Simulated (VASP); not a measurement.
# Ta8O21 (a cell with a defect) in VASP: notebook, part 2 of 2

VASP 6.6.1. Earlier steps stand in the parts before.

### 4 Single point, PBEsol

File INCAR:

```
PREC = Accurate
ENCUT = 520
EDIFF = 1E-6
ISMEAR = -1
SIGMA = 0.01
LREAL = False
LASPH = True
NELM = 120
ALGO = Normal
ISIF = 2
LWAVE = False
LCHARG = False
GGA = PS
NELECT = 216.0
NBANDS = 127
GGA_COMPAT = False
```

File KPOINTS:

```
Automatic mesh
0
Gamma
  1 1 1
```

File POSCAR:

```
Ta8O21
1.0
    0.0000000000     11.9846651800      3.5696847700
    5.7020527300      0.0000000000      3.5696847700
    5.7020527300     11.9846651800      0.0000000000
Ta O
8 21
Direct
    0.1038986879      0.3910457920      0.7461803250
    0.6076505011      0.8984530335      0.2431781812
    0.4011592499      0.1141219029      0.7397984021
    0.8871966766      0.6023004099      0.2540105593
    0.2171727529      0.2064072399      0.4245835703
    0.7775879648      0.7659244589      0.8663172713
    0.2552871199      0.2577778640      0.1002612819
    0.7457372736      0.7476931888      0.6105359079
    0.3174820338      0.6814885576      0.5526050626
    0.8645558105      0.1373671466      0.0424361457
    0.1581242434      0.8435597530      0.9518389046
    0.7026696958      0.3009462971      0.4216636004
    0.4822674585      0.5201306982      0.1422567004
    0.8846358357      0.1080552163      0.7218322568
    0.0536377009      0.9503732375      0.3153185247
    0.5688554232      0.4333045950      0.8270537817
    0.4777867363      0.1145878453      0.2735143302
    0.8841895696      0.5187936663      0.8665391913
    0.1111223629      0.4435567787      0.1367821906
    0.5598140207      0.8919740341      0.6881440987
    0.1927207108      0.2941227940      0.5737356423
    0.7062428942      0.8070618662      0.0624876733
    0.3510260283      0.1899597351      0.8949086473
    0.8154121432      0.6495987924      0.4329516361
    0.2844902779      0.2903392379      0.7220239986
    0.7071509685      0.7211638595      0.3020611870
    0.2047562404      0.2694304931      0.2785730401
    0.7346217652      0.7963527531      0.7489951359
    0.1132774253      0.8833288335      0.5386934847
```

Potentials or basis: VASP PAW PBE potentials, release 64 (Ta_pv, O).

Run with:

```
> cat potpaw_PBE.64/Ta_pv/POTCAR potpaw_PBE.64/O/POTCAR > POTCAR
> mpirun -np 1 vasp_gam > vasp.out
```

OUTCAR:

```text
PREC = Accurate
   ENCUT = 520
   EDIFF = 1E-6
   ISMEAR = -1
   LREAL = False
   LASPH = True
   NELM = 120
   ISIF = 2
   GGA = PS
   NELECT = 216.0

 ion  position               nearest neighbor table
   1  0.104  0.391  0.746-  21 1.83  18 1.88   9 1.90  10 1.90  25 2.03   2 3.53
   2  0.608  0.898  0.243-  22 1.84  17 1.87   9 1.90  10 1.91  26 2.03   1 3.53
   3  0.401  0.114  0.740-  23 1.82  25 1.86  11 1.90  12 1.91  20 2.03   4 3.48
   4  0.887  0.602  0.254-  24 1.82  26 1.86  11 1.90  12 1.91  19 2.04   3 3.48
   5  0.217  0.206  0.425-  29 1.94  14 1.96  27 1.97  17 2.00  21 2.03  13 2.08   6 3.14
   6  0.778  0.766  0.866-  13 1.95  18 1.97  28 1.98  14 2.01  29 2.02  22 2.02   5 3.14
   7  0.255  0.258  0.100-  19 1.81  27 1.88  16 1.90  15 1.90  23 2.04   8 3.50
   8  0.746  0.748  0.611-  20 1.82  28 1.87  16 1.90  15 1.90  24 2.04   7 3.50
   9  0.317  0.681  0.553-   1 1.90   2 1.90
  10  0.865  0.137  0.042-   1 1.90   2 1.91
  11  0.158  0.844  0.952-   4 1.90   3 1.90
  12  0.703  0.301  0.422-   4 1.91   3 1.91
  13  0.482  0.520  0.142-   6 1.95   5 2.08
  14  0.885  0.108  0.722-   5 1.96   6 2.01
[... 13 lines left out ...]
  28  0.735  0.796  0.749-   8 1.87   6 1.98
  29  0.113  0.883  0.539-   5 1.94   6 2.02

  LATTYP: Found a face centered orthorhombic cell.
 ALAT       =     7.1393695400
 B/A-ratio  =     1.5973546958
 C/A-ratio  =     3.3573455227

  Lattice vectors:

 A1 = (   5.7020527300,  11.9846651800,   0.0000000000)
 A2 = (   0.0000000000,  11.9846651800,   3.5696847700)
 A3 = (   5.7020527300,   0.0000000000,   3.5696847700)

Analysis of symmetry for initial positions (statically):
=====================================================================
 Subroutine PRICEL returns:
 Original cell was already a primitive cell.

 Routine SETGRP: Setting up the symmetry group for a
 face centered orthorhombic supercell.

 Subroutine GETGRP returns: Found  1 space group operations
 (whereof  1 operations were pure point group operations)
 out of a pool of  8 trial point group operations.

The static configuration has the point symmetry C_1 .

Analysis of symmetry for dynamics (positions and initial velocities):
=====================================================================
 Subroutine PRICEL returns:
 Original cell was already a primitive cell.

 Routine SETGRP: Setting up the symmetry group for a
 face centered orthorhombic supercell.

 Subroutine GETGRP returns: Found  1 space group operations
 (whereof  1 operations were pure point group operations)
 out of a pool of  8 trial point group operations.

The dynamic configuration has the point symmetry C_1 .

 Subroutine INISYM returns: Found  1 space group operations
 (whereof  1 operations are pure point group operations),
 and found     1 'primitive' translations

----------------------------------------------------------------------------------------

                                     Primitive cell

  volume of cell :     487.8845

  direct lattice vectors                    reciprocal lattice vectors
     0.000000000 11.984665180  3.569684770    -0.087687719  0.041719981  0.140068390
[... 89 lines left out ...]

 Subroutine IBZKPT returns following result:
 ===========================================

 Found      1 irreducible k-points:

 Following reciprocal coordinates:
            Coordinates               Weight
  0.000000  0.000000  0.000000      1.000000
   k-points           NKPTS =      1   k-points in BZ     NKDIM =      1   number of bands    NBANDS=    127
   number of dos      NEDOS =    301   number of ions     NIONS =     29
   total plane-waves  NPLWV = 480000
   dimension x,y,z NGX =    96 NGY =   50 NGZ =  100
   dimension x,y,z NGXF=   192 NGYF=  100 NGZF=  200
   ions per type =               8  21
   NGX,Y,Z   is equivalent  to a cutoff of  12.76, 12.36, 12.53 a.u.
   NGXF,Y,Z  is equivalent  to a cutoff of  25.53, 24.71, 25.05 a.u.
 SYSTEM =  unknown system
   PREC   = accura    normal or accurate (medium, high low for compatibility)
   ISTART =      0    job   : 0-new  1-cont  2-samecut
   ICHARG =      2    charge: 1-file 2-atom 10-const
   ISPIN  =      1    spin polarized calculation?
   LNONCOLLINEAR =      F non collinear calculations
   LSORBIT =      F    spin-orbit coupling
   LASPH  =      T    aspherical Exc in radial PAW
   ENCUT  =  520.0 eV  38.22 Ry    6.18 a.u.  23.25 12.51 24.68*2*pi/ulx,y,z
   NELM   =    120;   NELMIN=  2; NELMDL= -5     # of ELM steps
   EDIFF  = 0.1E-05   stopping-criterion for ELM
   LREAL  =      F    real-space projection
   EDIFFG = 0.1E-04   stopping-criterion for IOM
   NSW    =      0    number of steps for IOM
   IBRION =     -1    ionic relax: 0-MD 1-quasi-New 2-CG
   NFREE  =      0    steps in history (QN), initial steepest desc. (CG)
   ISIF   =      2    stress and relaxation
   ISYM   =      2    0-nonsym 1-usesym 2-fastsym
   POTIM  = 0.5000    time-step for ionic-motion
   TEBEG  =    0.0;   TEEND  =   0.0 temperature during run
   PSTRESS=    0.0 pullay stress
   NELECT =     216.0000    total number of electrons
   NUPDOWN=      -1.0000    fix difference up-down
   EMIN   =  10.00;   EMAX   =-10.00  energy-range for DOS
   EFERMI =   0.00;   METHOD = LEGACY
   ISMEAR =    -1;   SIGMA  =   0.01  broadening in eV -4-tet -1-fermi 0-gaus
   EFERMI_NEDOS =   21; number of points for ismear=-14 and -15
   IALGO  =     38    algorithm
   IMIX   =      4    mixing-type and parameters
     AMIX     =   0.40;   BMIX     =  1.00
     AMIX_MAG =   1.60;   BMIX_MAG =  1.00
  volume/ion in A,a.u.               =      16.82       113.53
  Fermi-wavevector in a.u.,A,eV,Ry     =   1.247729  2.357867 21.181941  1.556829
  Thomas-Fermi vector in A             =   2.381848
   LORBIT       =      0    0 simple, 1 ext, 2 COOP (PROOUT), +10 PAW based schemes
   GGA     = PS    functional components
   LHFCALC =     F    Hartree Fock is set to
   AEXX    =    0.0000 exact exchange contribution
   IVDW    =     0    specifies the selected vdW correction
   LEPSILON=     F    determine dielectric tensor
   LRPA    =     F    only Hartree local field effects (RPA)
 non-spin polarized calculation
  energy-cutoff  :      520.00
  volume of cell :      487.88
 maximum number of plane-waves:      6579
 NGX is ok and might be reduce to    96

 number of electron     216.0000009 magnetization

 Free energy of the ion-electron system (eV)
  ---------------------------------------------------
  ext. energy  EPLUGINS =         0.00000000
  ---------------------------------------------------
  free energy    TOTEN  =      -285.71722633 eV

  energy without entropy =     -285.71722633  energy(sigma->0) =     -285.71722633

 E-fermi :   0.3548     XC(G=0):  -8.8942

 val. band max:        0.1024986912   @ k =   0.0000   0.0000   0.0000
 cond. band min:       2.7923322174   @ k =   0.0000   0.0000   0.0000
 fundamental gap:      2.6898335262
 Fermi energy:         0.3548254887

 k-point     1 :       0.0000    0.0000    0.0000
  band No.  band energies     occupation
      1     -34.7907      2.00000
      2     -34.7614      2.00000
      3     -34.7403      2.00000
      4     -34.7095      2.00000
      5     -34.6879      2.00000
      6     -34.6633      2.00000
[... 112 lines left out ...]
    119       4.3645      0.00000
    120       4.4187      0.00000
 [bands above 120 left out]

------------------------ aborting loop because EDIFF is reached ----------------------------------------

  FORCE on cell =-STRESS in cart. coord.  units (eV):
  Direction    XX          YY          ZZ          XY          YZ          ZX
  --------------------------------------------------------------------------------------
  -------------------------------------------------------------------------------------
  Total       17.0313718     15.7651952     18.8494168     -1.6919314     -0.1053204      0.0852089
  in kB       55.9297934     51.7717612     61.9001218     -5.5561803     -0.3458646      0.2798199
  external PRESSURE =      56.5338921 kB  Pullay stress =       0.0000000 kB

 VOLUME and BASIS-vectors are now :
 -----------------------------------------------------------------------------
  energy-cutoff  :      520.00
  volume of cell :      487.88
      direct lattice vectors                 reciprocal lattice vectors
     0.000000000 11.984665180  3.569684770    -0.087687719  0.041719981  0.140068390
     5.702052730  0.000000000  3.569684770     0.087687719 -0.041719981  0.140068390
     5.702052730 11.984665180  0.000000000     0.087687719  0.041719981 -0.140068390

 POSITION                                       TOTAL-FORCE (eV/Angst)
 -----------------------------------------------------------------------------------
      6.48452     10.18791      1.76680         0.019716      0.112018      0.032620
      6.50964     10.19690      5.37631         0.024200      0.126642     -0.032834
      4.86910     13.67400      1.83939        -0.147163     -0.002230     -0.031487
      4.88273     13.67699      5.31704        -0.151169      0.000352      0.031792
      3.59794      7.69123      1.51205         0.073545      0.003857      0.139984
      9.30713     19.70165      5.50985         0.063329     -0.010345     -0.051708
[... 21 lines left out ...]
      8.81166     17.78065      5.46510         0.075218      0.065412      0.012183
      8.10845      7.81365      3.55757        -0.168636      0.031156     -0.034551
 -----------------------------------------------------------------------------------
    total drift:                                0.000470      0.000721     -0.000544

  FREE ENERGIE OF THE ION-ELECTRON SYSTEM (eV)
  ---------------------------------------------------
  free  energy   TOTEN  =      -285.7172263310 eV

  energy  without entropy=     -285.7172263310  energy(sigma->0) =     -285.71722633
```

Wall time 2.5 min (1 thread of Intel Xeon 8481C, shared host); peak memory 0.88 GiB.

What came out:

```
Free energy   : -285.7172 eV
Largest force : 0.175 eV/Å
```

Forces on the atoms (eV/Å):
```
Ta   0.020  0.112  0.033
Ta   0.024  0.127 -0.033
Ta  -0.147 -0.002 -0.031
Ta  -0.151  0.000  0.032
Ta   0.074  0.004  0.140
Ta   0.063 -0.010 -0.052
Ta  -0.155  0.022 -0.011
Ta  -0.157  0.022  0.010
O    0.063  0.019 -0.004
O    0.024  0.091  0.005
O   -0.031 -0.041  0.004
O   -0.097 -0.020 -0.003
O    0.001 -0.019 -0.053
O    0.135 -0.045 -0.016
O   -0.057  0.013 -0.013
O   -0.072  0.063  0.015
O    0.078 -0.074  0.044
O    0.053 -0.054 -0.040
O    0.119 -0.125  0.022
O    0.108 -0.115 -0.023
O   -0.125 -0.067 -0.001
O   -0.137 -0.077  0.006
O    0.124  0.117  0.012
O    0.124  0.119 -0.010
O    0.072 -0.106  0.028
O    0.073 -0.104 -0.029
O    0.069  0.054 -0.005
O    0.075  0.065  0.012
O   -0.169  0.031 -0.035
```

Levels at points of the mesh, in eV from the Fermi level:
| k point | band 105 | band 106 | band 107 | band 108 | band 109 | band 110 | band 111 | band 112 |
| --- | --- | --- | --- | --- | --- | --- | --- | --- |
| (0.00, 0.00, 0.00) | -0.97 | -0.82 | -0.50 | -0.25 | 2.44 | 2.50 | 2.95 | 3.22 |

Caveat: the k points lie up to 1.07 Å⁻¹ apart, too coarse for converged energies, forces and pressures; the cell carries a net charge on a neutralising background, which shifts energy and pressure; the cell is charged against a uniform background, so pressure and absolute levels hang on convention; the PAW data sets were made with another functional, which shifts forces and pressure a little; spin-orbit coupling is left out, which moves the levels of the heavy elements.
